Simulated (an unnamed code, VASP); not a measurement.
## One calculation of Ta, two programs

INCAR

```
SYSTEM = Ta
PREC = Accurate ; ENCUT = 400
EDIFF = 1E-8 ; ISMEAR = -1
SIGMA = 0.05 ; LREAL = .FALSE.
LASPH = .TRUE. ; NELM = 120
ALGO = Normal ; ISIF = 2
LWAVE = .FALSE. ; LCHARG = .FALSE.
GGA = PE ; LEFG = .TRUE.
NBANDS = 12 ; GGA_COMPAT = .FALSE.
```

File KPOINTS:

```
regular mesh
0
G
  14 14 14
  0 0 0
```

Contents of POSCAR:

```
Ta
1.0
    0.0000000000      2.1527323736      2.1527323736
    2.1527323736      0.0000000000      2.1527323736
    2.1527323736      2.1527323736      0.0000000000
Ta
1
Direct
    0.0000000000      0.0000000000      0.0000000000
```

Input for the unnamed code:

```yaml
crystal:
  lattice:
    - [0.0, 2.1527323736, 2.1527323736]
    - [2.1527323736, 0.0, 2.1527323736]
    - [2.1527323736, 2.1527323736, 0.0]
  atoms:
    - { symbol: Ta, position: [0.0, 0.0, 0.0] }
kpoints:
  mp_grid: { grid: [14, 14, 14] }
scf:
  occupations: { method: fermi_dirac, width: 0.05 }
hamiltonian:
  xc: pbe
  pseudopotentials: { kind: all_electron, datasets: crystal }
output:
  forces: true
  stress: true
  eigenvalues: true
  efg: { contact_densities: true }
```

Change from the starting cell: volume scaled by 1.06, crystal datasets.

Alike in both runs: task electric field gradients; functional PBE; k mesh 14 × 14 × 14; occupations fermi-dirac, width 0.05 eV; no spin polarisation.

```csv
,VASP,unnamed code
version,VASP 6.6.1,unnamed code
potentials or method,"VASP PAW PBE potentials, release 64 (Ta_pv), cutoff 400 eV","all-electron PAW with datasets made for the crystal, scalar-relativistic"
```

|  | VASP | unnamed code | unnamed code less VASP |
| --- | --- | --- | --- |
| pressure (GPa) | -10.0 | -9.9 | +0.18 |

The unnamed code ran all-electron here, and VASP with PAW potentials.

Spin-orbit coupling is off throughout.

Cost of the runs:

- unnamed code: 8.4 s of wall time on 1 thread of an Arm Neoverse V2, started by `dft run input.yaml --threads 1 --pin off --max-ram 2048MiB --backend cpu --events-out ev --progress --plain --runs-dir out`.

Each run was timed once on a host shared with other jobs, which can slow it. A run may also have computed things that aren't shown. The unnamed code was a development build. These times show the scale of the cost.
